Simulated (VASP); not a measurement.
# Be (Fd-3m) in VASP: a series of runs

The runs below take Be through single point, with PBE.

All numbers are computed with VASP 6.6.1; they aren't measurements. Logs are shortened: lines on timing, memory, paths and dates and some standing lists are left out, and cuts for length are marked.

### 1 The cell of the first run

Symmetry: Fd-3m, No. 227, cubic system. The conventional cell has a = 4.963 Å, b = 4.963 Å, c = 4.963 Å, α = 90.00°, β = 90.00°, γ = 90.00°. Be (site symmetry -43m) has 4 Be at 2.15 Å within 2.8 Å.

This isn't the form of Be at room conditions, which is hcp.

### 2 Single point, PBE

Contents of INCAR:

```
SYSTEM = Be
ALGO = Normal ; EDIFF = 1E-6
ENCUT = 520 ; GGA = PE
ISIF = 2 ; ISMEAR = -1
LASPH = .True. ; LCHARG = .False.
LREAL = .False. ; LWAVE = .False.
NBANDS = 9 ; NELM = 60
PREC = Accurate ; SIGMA = 0.06122561905347299
```

Contents of KPOINTS:

```
k-points
0
Gamma
  19 19 19
  0 0 0
```

Contents of POSCAR:

```
Be
1.0
    0.0000000000      2.4813050926      2.4813050926
    2.4813050926      0.0000000000      2.4813050926
    2.4813050926      2.4813050926      0.0000000000
Be
2
Direct
    0.0000000000      0.0000000000      0.0000000000
    0.2500000000      0.2500000000      0.2500000000
```

Potentials or basis: VASP PAW PBE potentials, release 64 (Be).

Command:

```console
cat potpaw_PBE.64/Be/POTCAR > POTCAR
mpirun -np 1 vasp_std > vasp.out
```

OUTCAR:

```text
SYSTEM = Be
   EDIFF = 1E-6
   ENCUT = 520
   GGA = PE
   ISIF = 2
   ISMEAR = -1
   LASPH = .True.
   LREAL = .False.
   NELM = 60
   PREC = Accurate

 ion  position               nearest neighbor table
   1  0.000  0.000  0.000-   2 2.15   2 2.15   2 2.15   2 2.15
   2  0.250  0.250  0.250-   1 2.15   1 2.15   1 2.15   1 2.15

  LATTYP: Found a face centered cubic cell.
 ALAT       =     4.9626101852

  Lattice vectors:

 A1 = (   0.0000000000,   2.4813050926,   2.4813050926)
 A2 = (   2.4813050926,   0.0000000000,   2.4813050926)
 A3 = (   2.4813050926,   2.4813050926,   0.0000000000)

Analysis of symmetry for initial positions (statically):
=====================================================================
 Subroutine PRICEL returns:
 Original cell was already a primitive cell.

 Routine SETGRP: Setting up the symmetry group for a
 face centered cubic supercell.

 Subroutine GETGRP returns: Found 48 space group operations
 (whereof 24 operations were pure point group operations)
 out of a pool of 48 trial point group operations.

The static configuration has the point symmetry T_d .
 The point group associated with its full space group is O_h .

Analysis of symmetry for dynamics (positions and initial velocities):
=====================================================================
 Subroutine PRICEL returns:
 Original cell was already a primitive cell.

 Routine SETGRP: Setting up the symmetry group for a
 face centered cubic supercell.

 Subroutine GETGRP returns: Found 48 space group operations
 (whereof 24 operations were pure point group operations)
 out of a pool of 48 trial point group operations.

The dynamic configuration has the point symmetry T_d .
 The point group associated with its full space group is O_h .

 Subroutine INISYM returns: Found 48 space group operations
 (whereof 24 operations are pure point group operations),
 and found     1 'primitive' translations

----------------------------------------------------------------------------------------

                                     Primitive cell

  volume of cell :      30.5542

  direct lattice vectors                    reciprocal lattice vectors
     0.000000000  2.481305093  2.481305093    -0.201506861  0.201506861  0.201506861
     2.481305093  0.000000000  2.481305093     0.201506861 -0.201506861  0.201506861
     2.481305093  2.481305093  0.000000000     0.201506861  0.201506861 -0.201506861

  length of vectors
     3.509095314  3.509095314  3.509095314     0.349020121  0.349020121  0.349020121

  position of ions in fractional coordinates (direct lattice)
     0.000000000  0.000000000  0.000000000
     0.250000000  0.250000000  0.250000000

  ion indices of the primitive-cell ions
   primitive index   ion index
                 1           1
                 2           2

----------------------------------------------------------------------------------------

 KPOINTS: k-points

Automatic generation of k-mesh.
 Grid dimensions read from file:
 generate k-points for:   19   19   19

 Generating k-lattice:

  Cartesian coordinates                     Fractional coordinates (reciprocal lattice)
    -0.010605624  0.010605624  0.010605624     0.052631579  0.000000000  0.000000000
     0.010605624 -0.010605624  0.010605624     0.000000000  0.052631579  0.000000000
     0.010605624  0.010605624 -0.010605624     0.000000000  0.000000000  0.052631579

  Length of vectors
     0.018369480  0.018369480  0.018369480

  Shift w.r.t. Gamma in fractional coordinates (k-lattice)
     0.000000000  0.000000000  0.000000000

 Subroutine IBZKPT returns following result:
 ===========================================

 Found    220 irreducible k-points:

 Following reciprocal coordinates:
            Coordinates               Weight
  0.000000  0.000000  0.000000      1.000000
  0.052632  0.000000  0.000000      8.000000
  0.105263  0.000000  0.000000      8.000000
  0.157895  0.000000  0.000000      8.000000
  0.210526  0.000000  0.000000      8.000000
  0.263158  0.000000  0.000000      8.000000
[... 16 lines left out ...]
 -0.315789  0.052632  0.000000     24.000000
 -0.263158  0.052632  0.000000     24.000000
 [... further k-points ...]
   k-points           NKPTS =    220   k-points in BZ     NKDIM =    220   number of bands    NBANDS=      9
   number of dos      NEDOS =    301   number of ions     NIONS =      2
   total plane-waves  NPLWV =  21952
   dimension x,y,z NGX =    28 NGY =   28 NGZ =   28
   dimension x,y,z NGXF=    56 NGYF=   56 NGZF=   56
   ions per type =               2
   NGX,Y,Z   is equivalent  to a cutoff of  13.27, 13.27, 13.27 a.u.
   NGXF,Y,Z  is equivalent  to a cutoff of  26.53, 26.53, 26.53 a.u.
 SYSTEM =  Be
   PREC   = accura    normal or accurate (medium, high low for compatibility)
   ISTART =      0    job   : 0-new  1-cont  2-samecut
   ICHARG =      2    charge: 1-file 2-atom 10-const
   ISPIN  =      1    spin polarized calculation?
   LNONCOLLINEAR =      F non collinear calculations
   LSORBIT =      F    spin-orbit coupling
   LASPH  =      T    aspherical Exc in radial PAW
   ENCUT  =  520.0 eV  38.22 Ry    6.18 a.u.   6.52  6.52  6.52*2*pi/ulx,y,z
   NELM   =     60;   NELMIN=  2; NELMDL= -5     # of ELM steps
   EDIFF  = 0.1E-05   stopping-criterion for ELM
   LREAL  =      F    real-space projection
   EDIFFG = 0.1E-04   stopping-criterion for IOM
   NSW    =      0    number of steps for IOM
   IBRION =     -1    ionic relax: 0-MD 1-quasi-New 2-CG
   NFREE  =      0    steps in history (QN), initial steepest desc. (CG)
   ISIF   =      2    stress and relaxation
   ISYM   =      2    0-nonsym 1-usesym 2-fastsym
   POTIM  = 0.5000    time-step for ionic-motion
   TEBEG  =    0.0;   TEEND  =   0.0 temperature during run
   PSTRESS=    0.0 pullay stress
   NELECT =       4.0000    total number of electrons
   NUPDOWN=      -1.0000    fix difference up-down
   EMIN   =  10.00;   EMAX   =-10.00  energy-range for DOS
   EFERMI =   0.00;   METHOD = LEGACY
   ISMEAR =    -1;   SIGMA  =   0.06  broadening in eV -4-tet -1-fermi 0-gaus
   EFERMI_NEDOS =   21; number of points for ismear=-14 and -15
   IALGO  =     38    algorithm
   IMIX   =      4    mixing-type and parameters
     AMIX     =   0.40;   BMIX     =  1.00
     AMIX_MAG =   1.60;   BMIX_MAG =  1.00
  volume/ion in A,a.u.               =      15.28       103.09
  Fermi-wavevector in a.u.,A,eV,Ry     =   0.831262  1.570858  9.401581  0.690997
  Thomas-Fermi vector in A             =   1.944119
   LORBIT       =      0    0 simple, 1 ext, 2 COOP (PROOUT), +10 PAW based schemes
   GGA     = PE    functional components
   LHFCALC =     F    Hartree Fock is set to
   AEXX    =    0.0000 exact exchange contribution
   IVDW    =     0    specifies the selected vdW correction
   LEPSILON=     F    determine dielectric tensor
   LRPA    =     F    only Hartree local field effects (RPA)
 non-spin polarized calculation
  energy-cutoff  :      520.00
  volume of cell :       30.55
 maximum number of plane-waves:       869
 NGX is ok and might be reduce to    28

 number of electron       4.0000000 magnetization

 Free energy of the ion-electron system (eV)
  ---------------------------------------------------
  ext. energy  EPLUGINS =         0.00000000
  ---------------------------------------------------
  free energy    TOTEN  =        -4.26408650 eV

  energy without entropy =       -4.25327962  energy(sigma->0) =       -4.25868306

 E-fermi :   1.5978     XC(G=0):  -8.4305

 val. band max:        1.5907842014   @ k =   0.3684   0.1579   0.0526
 cond. band min:       1.5996288242   @ k =  -0.2105   0.2632   0.0526
 fundamental gap:      0.0088446228
 Fermi energy:         1.5977649313

 k-point     1 :       0.0000    0.0000    0.0000
  band No.  band energies     occupation
      1      -5.5494      2.00000
      2       6.2135      0.00000
      3       6.2135      0.00000
      4       6.2135      0.00000
      5       8.7084      0.00000
      6       8.7084      0.00000
      7       8.7084      0.00000
      8      15.0748      0.00000
      9      15.5398      0.00000

 k-point     2 :       0.0526    0.0000    0.0000
  band No.  band energies     occupation
      1      -5.5087      2.00000
      2       5.8528      0.00000
      3       6.1167      0.00000
      4       6.1167      0.00000
      5       8.8340      0.00000
      6       8.8340      0.00000
      7       8.9736      0.00000
      8      14.9953      0.00000
      9      15.6267      0.00000

 k-point     3 :       0.1053    0.0000    0.0000
  band No.  band energies     occupation
      1      -5.3864      2.00000
      2       5.0485      0.00000
      3       5.8808      0.00000
      4       5.8808      0.00000
      5       9.1437      0.00000
      6       9.1437      0.00000
      7       9.4991      0.00000
      8      14.7864      0.00000
      9      15.8647      0.00000

 k-point     4 :       0.1579    0.0000    0.0000
  band No.  band energies     occupation
      1      -5.1830      2.00000
      2       4.0862      0.00000
      3       5.5939      0.00000
      4       5.5939      0.00000
      5       9.5101      0.00000
      6       9.5101      0.00000
      7      10.0230      0.00000
      8      14.5055      0.00000
      9      15.7256      0.00000
[... 205 lines left out ...]
 k-point    22 :      -0.3684    0.0526    0.0000
  band No.  band energies     occupation
      1      -3.3427      2.00000
      2      -0.1083      2.00000
      3       4.3320      0.00000
      4       4.7365      0.00000
      5       9.9462      0.00000
      6      10.0293      0.00000
      7      11.4868      0.00000
      8      13.5562      0.00000
      9      16.6186      0.00000

 k-point    23 :      -0.3158    0.0526    0.0000
  band No.  band energies     occupation
      1      -3.8894      2.00000
      2       0.8043      2.00000
      3       4.4116      0.00000
      4       4.9419      0.00000
      5       9.9292      0.00000
      6      10.1829      0.00000
      7      11.2884      0.00000
      8      13.6298      0.00000
      9      15.7693      0.00000

 k-point    24 :      -0.2632    0.0526    0.0000
  band No.  band energies     occupation
      1      -4.3591      2.00000
      2       1.7655      0.12140
      3       4.5513      0.00000
      4       5.1869      0.00000
      5       9.8537      0.00000
      6      10.2757      0.00000
      7      11.0202      0.00000
      8      13.7179      0.00000
      9      15.1769      0.00000

 [... further k-points ...]

------------------------ aborting loop because EDIFF is reached ----------------------------------------

  FORCE on cell =-STRESS in cart. coord.  units (eV):
  Direction    XX          YY          ZZ          XY          YZ          ZX
  --------------------------------------------------------------------------------------
  -------------------------------------------------------------------------------------
  Total       -0.3042138     -0.3042138     -0.3042138     -0.0000000      0.0000000     -0.0000000
  in kB      -15.9521394    -15.9521394    -15.9521394     -0.0000000      0.0000000     -0.0000000
  external PRESSURE =     -15.9521394 kB  Pullay stress =       0.0000000 kB

 VOLUME and BASIS-vectors are now :
 -----------------------------------------------------------------------------
  energy-cutoff  :      520.00
  volume of cell :       30.55
      direct lattice vectors                 reciprocal lattice vectors
     0.000000000  2.481305093  2.481305093    -0.201506861  0.201506861  0.201506861
     2.481305093  0.000000000  2.481305093     0.201506861 -0.201506861  0.201506861
     2.481305093  2.481305093  0.000000000     0.201506861  0.201506861 -0.201506861

 POSITION                                       TOTAL-FORCE (eV/Angst)
 -----------------------------------------------------------------------------------
      0.00000      0.00000      0.00000        -0.000000     -0.000000     -0.000000
      1.24065      1.24065      1.24065         0.000000      0.000000      0.000000
 -----------------------------------------------------------------------------------
    total drift:                                0.000000      0.000000     -0.000000

  FREE ENERGIE OF THE ION-ELECTRON SYSTEM (eV)
  ---------------------------------------------------
  free  energy   TOTEN  =        -4.2640864991 eV

  energy  without entropy=       -4.2532796237  energy(sigma->0) =       -4.25868306
```

Run time: 36 s. Hardware: 1 thread of Intel Xeon 8481C, shared host; peak memory 0.18 GiB.

Results:

- Free energy: -4.2641 eV
- Pressure: -1.6 GPa
- Band gap on the k mesh: zero (bands 2 and 3 overlap by 6.03 eV)

### 3 Single point, PBE

This run uses another cell than the first one, of 14.69 Å³/atom.

Contents of INCAR:

```
ALGO     = Normal         # electronic algorithm
EDIFF    = 1E-6           # SCF threshold, eV
ENCUT    = 520            # plane-wave cutoff, eV
GGA      = PE             # functional
ISIF     = 2              # what is computed and relaxed
ISMEAR   = -1             # smearing method
LASPH    = True           # aspherical terms in the spheres
LCHARG   = False          # write CHGCAR
LREAL    = False          # projectors in reciprocal space
LWAVE    = False          # write WAVECAR
NBANDS   = 9              # bands
NELM     = 100            # most SCF steps
PREC     = Accurate       # precision mode
SIGMA    = 0.06122561905347299 # smearing width, eV
```

Contents of KPOINTS:

```
k-points
0
Gamma
  19 19 19
```

Contents of POSCAR:

```
Be
1.0
    0.0000000000      2.4490767033      2.4490767033
    2.4490767033      0.0000000000      2.4490767033
    2.4490767033      2.4490767033      0.0000000000
Be
2
Direct
    0.0000000000      0.0000000000      0.0000000000
    0.2500000000      0.2500000000      0.2500000000
```

Potentials or basis: VASP PAW PBE potentials, release 64 (Be).

Command:

```console
cat potpaw_PBE.64/Be/POTCAR > POTCAR
mpirun -np 1 vasp_std > vasp.out
```

Wall time 40 s (1 thread of AMD EPYC 7R43 (Zen 3), shared host); peak memory 0.15 GiB.

The run converged. Its results:

- Free energy: -4.2700 eV
- Pressure: 0.0 GPa
- Band gap on the k mesh: zero (bands 2 and 3 overlap by 6.24 eV)

Levels at points of the mesh, in eV from the Fermi level:
| k point | band 1 | band 2 | band 3 | band 4 | band 5 | band 6 | band 7 |
| --- | --- | --- | --- | --- | --- | --- | --- |
| (0.00, 0.00, 0.00) | -7.30 | 4.75 | 4.75 | 4.75 | 7.28 | 7.28 | 7.28 |

### 4 Single point, PBE

This run uses another cell than the first one, of 15.57 Å³/atom.

Contents of INCAR:

```
PREC = Accurate
ENCUT = 520
EDIFF = 1E-6
ISMEAR = -1
SIGMA = 0.06122561905347299
LREAL = False
LASPH = True
NELM = 100
ALGO = Normal
ISIF = 2
LWAVE = False
LCHARG = False
GGA = PE
NBANDS = 9
```

Contents of KPOINTS:

```
regular mesh
0
Gamma
  19 19 19
```

Contents of POSCAR:

```
Be
1.0
    0.0000000000      2.4971100098      2.4971100098
    2.4971100098      0.0000000000      2.4971100098
    2.4971100098      2.4971100098      0.0000000000
Be
2
Direct
    0.0000000000      0.0000000000      0.0000000000
    0.2500000000      0.2500000000      0.2500000000
```

Command:

```console
cat potpaw_PBE.64/Be/POTCAR > POTCAR
mpirun -np 1 vasp_std > vasp.out
```

Run time: 37 s. Hardware: 1 thread of Intel Xeon Platinum 8259CL at 2.50GHz (Skylake/Cascade Lake), shared host; peak memory 0.18 GiB.

It converged, with:

```
Free energy            : -4.2569 eV
Pressure               : -2.3 GPa
Band gap on the k mesh : zero (bands 2 and 3 overlap by 5.92 eV)
```

Levels at points of the mesh, in eV from the Fermi level:
```tsv
k point	band 1	band 2	band 3	band 4	band 5
(0.00, 0.00, 0.00)	-7.07	4.55	4.55	4.55	7.03
```

### 5 Single point, PBE

This run uses another cell than the first one, of 14.69 Å³/atom.

Contents of INCAR:

```
SYSTEM = Be
PREC     = Accurate       ! precision mode
ENCUT    = 520            ! plane-wave cutoff, eV
EDIFF    = 1E-7           ! SCF threshold, eV
ISMEAR   = -1             ! smearing method
SIGMA    = 0.06122561905347299 ! smearing width, eV
LREAL    = .FALSE.        ! projectors in reciprocal space
LASPH    = .TRUE.         ! aspherical terms in the spheres
NELM     = 60             ! most SCF steps
ALGO     = Normal         ! electronic algorithm
ISIF     = 2              ! what is computed and relaxed
LWAVE    = .FALSE.        ! write WAVECAR
LCHARG   = .TRUE.         ! write CHGCAR
GGA      = PE             ! functional
LELF     = .TRUE.         ! ELF
LVHAR    = .TRUE.       
NBANDS   = 9              ! bands
```

Contents of KPOINTS:

```
Automatic mesh
0
G
  19 19 19
  0 0 0
```

Contents of POSCAR:

```
Be
1.0
    0.0000000000      2.4490767033      2.4490767033
    2.4490767033      0.0000000000      2.4490767033
    2.4490767033      2.4490767033      0.0000000000
Be
2
Direct
    0.0000000000      0.0000000000      0.0000000000
    0.2500000000      0.2500000000      0.2500000000
```

Command:

```console
cat potpaw_PBE.64/Be/POTCAR > POTCAR
mpirun -np 1 vasp_std > vasp.out
```

It took 40 s on 1 thread of Intel Xeon 8481C, shared host; peak memory 0.18 GiB.

The run converged. Its results:

```yaml
Free_energy: -4.2700 eV
Pressure: 0.0 GPa
Band_gap_on_the_k_mesh: zero (bands 2 and 3 overlap by 6.24 eV)
```

Levels at points of the mesh, in eV from the Fermi level:
| k point | band 1 | band 2 | band 3 | band 4 | band 5 | band 6 | band 7 |
| --- | --- | --- | --- | --- | --- | --- | --- |
| (0.00, 0.00, 0.00) | -7.30 | 4.75 | 4.75 | 4.75 | 7.28 | 7.28 | 7.28 |

### 6 Overview

```csv
cell,gap on the mesh (eV),pressure (GPa)
"a = 3.509 Å, angles 60.0°, 2 atoms",none,-1.6
"a = 3.464 Å, angles 60.0°, 2 atoms",none,0.0
"a = 3.531 Å, angles 60.0°, 2 atoms",none,-2.3
```

Alike in all rows: task single point; level PBE; potentials or basis VASP PAW PBE potentials, release 64 (Be); no spin polarisation; k mesh 19 × 19 × 19; cutoff (eV) 520; smearing fermi-dirac 0.0612256 eV.

Absolute energies hang on the potentials; compare differences alone.
